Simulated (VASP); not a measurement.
## Pt: single point with LDA

Crystal: Pt.

```
Pt
1.0
     0.00000    1.94864    1.94864
     1.94864    0.00000    1.94864
     1.94864    1.94864    0.00000
Pt
1
Cartesian
  0.0000 0.0000 0.0000
```

* Program: VASP 6.6.1
* Task: single point
* Functional: LDA
* Potentials or basis: VASP PAW LDA potentials, release 64 (Pt)
* Cutoff: 500 eV
* k mesh: 20 × 20 × 20
* Occupations: fermi-dirac, width 0.15 eV
* Spin: no spin polarisation

- Pressure: 0.8 GPa
- Band gap on the k mesh: zero (bands 5 and 6 overlap by 2.31 eV)

Levels at points of the mesh, in eV from the Fermi level:
```
           k point  band 3  band 4  band 5  band 6  band 7  band 8
(0.00, 0.00, 0.00)   -3.96   -3.96   -1.70   -1.70   14.54   19.57
(0.50, 0.00, 0.00)   -4.02   -0.59    0.03    0.03    5.95   14.11
(0.50, 0.50, 0.00)    0.00    0.49    0.49    1.70    9.05   11.37
```

Run time: 25 s on 1 thread of Intel Xeon 8481C, on a shared host, peak memory 0.15 GiB.

Caveat: spin-orbit coupling is left out, which moves the levels of the heavy elements.
